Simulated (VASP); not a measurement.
# Cs2ScCd2 in VASP: further runs

Cs2ScCd2 is run at these levels: PBE; tasks: single point.

Everything below comes from runs of VASP 6.6.1. Logs are shortened: lines on timing, memory, paths and dates and some standing lists are left out, and cuts for length are marked.

## Step 1: The cell of the first run

Symmetry: P4mm, No. 99, tetragonal system. Conventional cell: a = 7.170 Å, b = 7.170 Å, c = 5.654 Å, α = 90.00°, β = 90.00°, γ = 90.00°. Cs (site symmetry 2mm) has 6 Cd at 3.59 to 4.58 Å and 4 Sc at 4.56 to 4.57 Å within 4.7 Å. Within 3.7 Å of Sc (site symmetry 4mm) lie 2 Cd at 2.83 Å. Within 3.7 Å of Cd (site symmetry 4mm) lie 2 Sc at 2.83 Å and 4 Cs at 3.59 Å.

The cell was generated, and may not be a known phase.

## Step 2: Single point, PBE

Contents of INCAR:

```
SYSTEM = Cs2ScCd2
  ALGO = Normal
  EDIFF = 1E-6
  ENCUT = 500
  GGA = PE
  GGA_COMPAT = .FALSE.
  ISIF = 2
  ISMEAR = 0
  LASPH = .TRUE.
  LCHARG = .TRUE.
  LELF = .TRUE.
  LREAL = .FALSE.
  LVHAR = .TRUE.
  LWAVE = .FALSE.
  NBANDS = 34
  NELM = 120
  PREC = Accurate
  SIGMA = 0.2
```

Contents of KPOINTS:

```
k-points
0
G
  3 3 3
  0 0 0
```

Contents of POSCAR:

```
Cs2ScCd2
1.0
    7.1702328643      0.0000000000      0.0000000000
    0.0000000000      7.1702328643      0.0000000000
    0.0000000000      0.0000000000      5.6538341849
Cs Sc Cd
2 1 2
Direct
    0.0000000000      0.5000000000      0.8025530793
    0.5000000000      0.0000000000      0.8025530793
    0.0000000000      0.0000000000      0.3035881627
    0.5000000000      0.5000000000      0.2996593493
    0.0000000000      0.0000000000      0.8036578893
```

Potentials or basis: VASP PAW PBE potentials, release 64 (Cs_sv, Sc_sv, Cd).

Launch:

```
$ cat potpaw_PBE.64/Cs_sv/POTCAR potpaw_PBE.64/Sc_sv/POTCAR potpaw_PBE.64/Cd/POTCAR > POTCAR
$ mpirun -np 1 vasp_std > vasp.out
```

OUTCAR:

```text
SYSTEM = Cs2ScCd2
   EDIFF = 1E-6
   ENCUT = 500
   GGA = PE
   ISIF = 2
   ISMEAR = 0
   LASPH = .TRUE.
   LREAL = .FALSE.
   NELM = 120
   PREC = Accurate

 ion  position               nearest neighbor table
   1  0.000  0.500  0.803-
   2  0.500  0.000  0.803-
   3  0.000  0.000  0.304-   5 2.83   5 2.83
   4  0.500  0.500  0.300-
   5  0.000  0.000  0.804-   3 2.83   3 2.83

  LATTYP: Found a simple tetragonal cell.
 ALAT       =     7.1702328643
 C/A-ratio  =     0.7885147236

  Lattice vectors:

 A1 = (   7.1702328643,   0.0000000000,   0.0000000000)
 A2 = (   0.0000000000,   7.1702328643,   0.0000000000)
 A3 = (   0.0000000000,   0.0000000000,   5.6538341849)

Analysis of symmetry for initial positions (statically):
=====================================================================
 Subroutine PRICEL returns:
 Original cell was already a primitive cell.

 Routine SETGRP: Setting up the symmetry group for a
 simple tetragonal supercell.

 Subroutine GETGRP returns: Found  8 space group operations
 (whereof  8 operations were pure point group operations)
 out of a pool of 16 trial point group operations.

The static configuration has the point symmetry C_4v.

Analysis of symmetry for dynamics (positions and initial velocities):
=====================================================================
 Subroutine PRICEL returns:
 Original cell was already a primitive cell.

 Routine SETGRP: Setting up the symmetry group for a
 simple tetragonal supercell.

 Subroutine GETGRP returns: Found  8 space group operations
 (whereof  8 operations were pure point group operations)
 out of a pool of 16 trial point group operations.

The dynamic configuration has the point symmetry C_4v.

 Subroutine INISYM returns: Found  8 space group operations
 (whereof  8 operations are pure point group operations),
 and found     1 'primitive' translations

----------------------------------------------------------------------------------------

                                     Primitive cell

  volume of cell :     290.6763

  direct lattice vectors                    reciprocal lattice vectors
     7.170232864  0.000000000  0.000000000     0.139465484  0.000000000  0.000000000
     0.000000000  7.170232864  0.000000000     0.000000000  0.139465484  0.000000000
     0.000000000  0.000000000  5.653834185     0.000000000  0.000000000  0.176871123

  length of vectors
     7.170232864  7.170232864  5.653834185     0.139465484  0.139465484  0.176871123

  position of ions in fractional coordinates (direct lattice)
     0.000000000  0.500000000  0.802553079
     0.500000000  0.000000000  0.802553079
     0.000000000  0.000000000  0.303588163
     0.500000000  0.500000000  0.299659349
     0.000000000  0.000000000  0.803657889

  ion indices of the primitive-cell ions
   primitive index   ion index
                 1           1
                 2           2
                 3           3
                 4           4
                 5           5

----------------------------------------------------------------------------------------

 KPOINTS: k-points

Automatic generation of k-mesh.
 Grid dimensions read from file:
 generate k-points for:    3    3    3

 Generating k-lattice:

  Cartesian coordinates                     Fractional coordinates (reciprocal lattice)
     0.046488495  0.000000000  0.000000000     0.333333333  0.000000000  0.000000000
     0.000000000  0.046488495  0.000000000     0.000000000  0.333333333  0.000000000
     0.000000000  0.000000000  0.058957041     0.000000000  0.000000000  0.333333333

  Length of vectors
     0.046488495  0.046488495  0.058957041

  Shift w.r.t. Gamma in fractional coordinates (k-lattice)
     0.000000000  0.000000000  0.000000000

 Subroutine IBZKPT returns following result:
 ===========================================

 Found      6 irreducible k-points:

 Following reciprocal coordinates:
            Coordinates               Weight
  0.000000  0.000000  0.000000      1.000000
  0.333333  0.000000  0.000000      4.000000
  0.333333  0.333333  0.000000      4.000000
  0.000000  0.000000  0.333333      2.000000
  0.333333  0.000000  0.333333      8.000000
  0.333333  0.333333  0.333333      8.000000
   k-points           NKPTS =      6   k-points in BZ     NKDIM =      6   number of bands    NBANDS=     34
   number of dos      NEDOS =    301   number of ions     NIONS =      5
   total plane-waves  NPLWV = 122472
   dimension x,y,z NGX =    54 NGY =   54 NGZ =   42
   dimension x,y,z NGXF=   108 NGYF=  108 NGZF=   84
   ions per type =               2   1   2
   NGX,Y,Z   is equivalent  to a cutoff of  12.52, 12.52, 12.35 a.u.
   NGXF,Y,Z  is equivalent  to a cutoff of  25.04, 25.04, 24.70 a.u.
 SYSTEM =  Cs2ScCd2
   PREC   = accura    normal or accurate (medium, high low for compatibility)
   ISTART =      0    job   : 0-new  1-cont  2-samecut
   ICHARG =      2    charge: 1-file 2-atom 10-const
   ISPIN  =      1    spin polarized calculation?
   LNONCOLLINEAR =      F non collinear calculations
   LSORBIT =      F    spin-orbit coupling
   LASPH  =      T    aspherical Exc in radial PAW
   ENCUT  =  500.0 eV  36.75 Ry    6.06 a.u.  13.07 13.07 10.31*2*pi/ulx,y,z
   NELM   =    120;   NELMIN=  2; NELMDL= -5     # of ELM steps
   EDIFF  = 0.1E-05   stopping-criterion for ELM
   LREAL  =      F    real-space projection
   EDIFFG = 0.1E-04   stopping-criterion for IOM
   NSW    =      0    number of steps for IOM
   IBRION =     -1    ionic relax: 0-MD 1-quasi-New 2-CG
   NFREE  =      0    steps in history (QN), initial steepest desc. (CG)
   ISIF   =      2    stress and relaxation
   ISYM   =      2    0-nonsym 1-usesym 2-fastsym
   POTIM  = 0.5000    time-step for ionic-motion
   TEBEG  =    0.0;   TEEND  =   0.0 temperature during run
   PSTRESS=    0.0 pullay stress
   NELECT =      53.0000    total number of electrons
   NUPDOWN=      -1.0000    fix difference up-down
   EMIN   =  10.00;   EMAX   =-10.00  energy-range for DOS
   EFERMI =   0.00;   METHOD = LEGACY
   ISMEAR =     0;   SIGMA  =   0.20  broadening in eV -4-tet -1-fermi 0-gaus
   EFERMI_NEDOS =   21; number of points for ismear=-14 and -15
   IALGO  =     38    algorithm
   IMIX   =      4    mixing-type and parameters
     AMIX     =   0.40;   BMIX     =  1.00
     AMIX_MAG =   1.60;   BMIX_MAG =  1.00
  volume/ion in A,a.u.               =      58.14       392.32
  Fermi-wavevector in a.u.,A,eV,Ry     =   0.928318  1.754267 11.725160  0.861775
  Thomas-Fermi vector in A             =   2.054482
   LORBIT       =      0    0 simple, 1 ext, 2 COOP (PROOUT), +10 PAW based schemes
   GGA     = PE    functional components
   LHFCALC =     F    Hartree Fock is set to
   AEXX    =    0.0000 exact exchange contribution
   IVDW    =     0    specifies the selected vdW correction
   LEPSILON=     F    determine dielectric tensor
   LRPA    =     F    only Hartree local field effects (RPA)
 non-spin polarized calculation
 Gauss-broadening in eV      SIGMA  =   0.20
  energy-cutoff  :      500.00
  volume of cell :      290.68
 maximum number of plane-waves:      7429
 NGX is ok and might be reduce to    54

 number of electron      53.0000010 magnetization

 Free energy of the ion-electron system (eV)
  ---------------------------------------------------
  ext. energy  EPLUGINS =         0.00000000
  ---------------------------------------------------
  free energy    TOTEN  =        -7.09733386 eV

  energy without entropy =       -6.92814784  energy(sigma->0) =       -7.01274085

 E-fermi :   0.8291     XC(G=0):  -6.8526

 val. band max:        0.7838420053   @ k =   0.0000   0.0000   0.0000
 cond. band min:       0.8483737115   @ k =   0.3333   0.0000   0.0000
 fundamental gap:      0.0645317062
 Fermi energy:         0.8291460414

 k-point     1 :       0.0000    0.0000    0.0000
  band No.  band energies     occupation
      1     -50.0415      2.00000
      2     -28.8023      2.00000
      3     -28.8023      2.00000
      4     -28.3952      2.00000
      5     -22.1558      2.00000
      6     -22.1432      2.00000
[... 26 lines left out ...]
     33       2.9051      0.00000
     34       3.1013      0.00000

 k-point     2 :       0.3333    0.0000    0.0000
  band No.  band energies     occupation
      1     -50.0415      2.00000
      2     -28.8023      2.00000
      3     -28.8023      2.00000
      4     -28.3952      2.00000
      5     -22.1524      2.00000
      6     -22.1461      2.00000
[... 26 lines left out ...]
     33       2.3208      0.00000
     34       2.4511      0.00000

 k-point     3 :       0.3333    0.3333    0.0000
  band No.  band energies     occupation
      1     -50.0415      2.00000
      2     -28.8023      2.00000
      3     -28.8023      2.00000
      4     -28.3952      2.00000
      5     -22.1507      2.00000
      6     -22.1475      2.00000
[... 26 lines left out ...]
     33       2.2569      0.00000
     34       2.2691      0.00000

 k-point     4 :       0.0000    0.0000    0.3333
  band No.  band energies     occupation
      1     -50.0414      2.00000
      2     -28.8024      2.00000
      3     -28.8024      2.00000
      4     -28.3993      2.00000
      5     -22.1548      2.00000
      6     -22.1422      2.00000
[... 26 lines left out ...]
     33       1.2527      0.00274
     34       3.0589      0.00000

 k-point     5 :       0.3333    0.0000    0.3333
  band No.  band energies     occupation
      1     -50.0414      2.00000
      2     -28.8024      2.00000
      3     -28.8024      2.00000
      4     -28.3993      2.00000
      5     -22.1514      2.00000
      6     -22.1452      2.00000
[... 26 lines left out ...]
     33       1.9622      0.00000
     34       2.5138      0.00000

 k-point     6 :       0.3333    0.3333    0.3333
  band No.  band energies     occupation
      1     -50.0414      2.00000
      2     -28.8024      2.00000
      3     -28.8024      2.00000
      4     -28.3993      2.00000
      5     -22.1497      2.00000
      6     -22.1465      2.00000
[... 26 lines left out ...]
     33       1.7084      0.00000
     34       2.8539      0.00000

------------------------ aborting loop because EDIFF is reached ----------------------------------------

  FORCE on cell =-STRESS in cart. coord.  units (eV):
  Direction    XX          YY          ZZ          XY          YZ          ZX
  --------------------------------------------------------------------------------------
  -------------------------------------------------------------------------------------
  Total        0.8009319      0.8009319      0.3564726      0.0000000     -0.0000000      0.0000000
  in kB        4.4146534      4.4146534      1.9648400      0.0000000     -0.0000000      0.0000000
  external PRESSURE =       3.5980489 kB  Pullay stress =       0.0000000 kB

 VOLUME and BASIS-vectors are now :
 -----------------------------------------------------------------------------
  energy-cutoff  :      500.00
  volume of cell :      290.68
      direct lattice vectors                 reciprocal lattice vectors
     7.170232864  0.000000000  0.000000000     0.139465484  0.000000000  0.000000000
     0.000000000  7.170232864  0.000000000     0.000000000  0.139465484  0.000000000
     0.000000000  0.000000000  5.653834185     0.000000000  0.000000000  0.176871123

 POSITION                                       TOTAL-FORCE (eV/Angst)
 -----------------------------------------------------------------------------------
      0.00000      3.58512      4.53750        -0.000000     -0.000000     -0.000296
      3.58512      0.00000      4.53750        -0.000000     -0.000000     -0.000296
      0.00000      0.00000      1.71644         0.000000      0.000000     -0.001318
      3.58512      3.58512      1.69422        -0.000000     -0.000000      0.004186
      0.00000      0.00000      4.54375        -0.000000     -0.000000     -0.002277
 -----------------------------------------------------------------------------------
    total drift:                                0.000000     -0.000000      0.000709

  FREE ENERGIE OF THE ION-ELECTRON SYSTEM (eV)
  ---------------------------------------------------
  free  energy   TOTEN  =        -7.0973338650 eV

  energy  without entropy=       -6.9281478427  energy(sigma->0) =       -7.01274085
```

Wall time 2.6 min (1 thread of Intel Xeon (Emerald Rapids), shared host); peak memory 0.36 GiB.

Results:

```
Free energy            : -7.0973 eV
Pressure               : 0.4 GPa
Largest force          : 0.004 eV/Å
Band gap on the k mesh : zero (an odd number of electrons rules out a gap without spin polarisation)
```

Forces in eV/Å, atoms in the order of the input:
```
Cs   0.000  0.000  0.000
Cs   0.000  0.000  0.000
Sc   0.000  0.000 -0.001
Cd   0.000  0.000  0.004
Cd   0.000  0.000 -0.002
```

Caveat: the k points lie up to 0.37 Å⁻¹ apart, too coarse for converged energies and pressures of a metal; spin-orbit coupling is left out, which moves the levels of the heavy elements.

## Step 3: Single point, PBE

This run uses another cell than the first one, of 61.45 Å³/atom.

Contents of INCAR:

```
ALGO = Normal
EDIFF = 1E-6
ENCUT = 500
GGA = PE
GGA_COMPAT = False
ISIF = 2
ISMEAR = 0
LASPH = True
LCHARG = False
LREAL = False
LWAVE = False
NBANDS = 34
NELM = 120
PREC = Accurate
SIGMA = 0.2
```

Contents of KPOINTS:

```
k-points
0
Gamma
  3 3 3
```

Contents of POSCAR:

```
Cs2ScCd2
1.0
    6.3293689423      0.0000000000      0.0000000000
    0.0000000000      6.3293689423      0.0000000000
    0.0000000000      0.0000000000      7.6690836522
Cs Sc Cd
2 1 2
Direct
    0.5000000000      0.5000000000      0.0000000000
    0.5000000000      0.5000000000      0.5000000000
    0.0000000000      0.0000000000      0.0000000000
    0.0000000000      0.5000000000      0.0000000000
    0.5000000000      0.0000000000      0.0000000000
```

Potentials or basis: VASP PAW PBE potentials, release 64 (Cs_sv, Sc_sv, Cd).

Launch:

```
$ cat potpaw_PBE.64/Cs_sv/POTCAR potpaw_PBE.64/Sc_sv/POTCAR potpaw_PBE.64/Cd/POTCAR > POTCAR
$ mpirun -np 1 vasp_std > vasp.out
```

Wall time 2.9 min (1 thread of Intel Xeon (Emerald Rapids), shared host); peak memory 0.37 GiB.

The run converged. Its results:

- Free energy: -6.3053 eV
- Pressure: 0.4 GPa
- Band gap on the k mesh: zero (an odd number of electrons rules out a gap without spin polarisation)

Levels at points of the mesh, in eV from the Fermi level:
```csv
k point,band 23,band 24,band 25,band 26,band 27,band 28,band 29,band 30
"(0.00, 0.00, 0.00)",-4.48,-3.15,0.10,0.17,0.49,0.49,0.58,0.60
```

Caveat: spin-orbit coupling is left out, which moves the levels of the heavy elements.

The gap in the log of VASP goes by the Fermi energy; the results here count the filled bands.